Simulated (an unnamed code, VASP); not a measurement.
## TiB2 in VASP and in the unnamed code

```xyz
3
Lattice="3.0292 0.0000 0.0000 -1.5146 2.6234 0.0000 0.0000 0.0000 3.2284" Properties=species:S:1:pos:R:3 pbc="T T T"
Ti    0.0000    0.0000    0.0000
B     1.5146    0.8745    1.6142
B     0.0000    1.7489    1.6142
```

Alike in both runs: functional HSE06; k mesh 5 × 5 × 4; occupations fermi-dirac, width 0.05 eV; no spin polarisation.

|  | VASP | unnamed code |
| --- | --- | --- |
| version | VASP 6.6.1 | unnamed code |
| potentials or method | VASP PAW PBE potentials, release 64 (Ti_sv, B) | unnamed-code PAW |
| plane-wave cutoff (eV) | 520 | 420 |
| valence electrons in the cell | 18 | 18 |
| task | single point | band structure |

```csv
,VASP,unnamed code,unnamed code less VASP
gap on the k mesh at the Fermi level (eV),none,none,-
pressure (GPa),-4.6,-4.6,+0.02
"traceless stress, the component that is largest in VASP (GPa)",-1.71,-1.66,+0.047
```

A gap of «none» marks a metal or a gap that the smearing closes.

The k mesh is coarse, so the values compare programs but aren't converged.

Time and hardware:

- unnamed code: 22 s of wall time on 1 NVIDIA H100 GPU, with 2 threads of an AMD EPYC 7R13 (Zen 3).

Each time is that of a single run on a host shared with other jobs, which can slow it. A time includes anything else that the run computed. The unnamed code was a development build. These times show the scale of the cost.
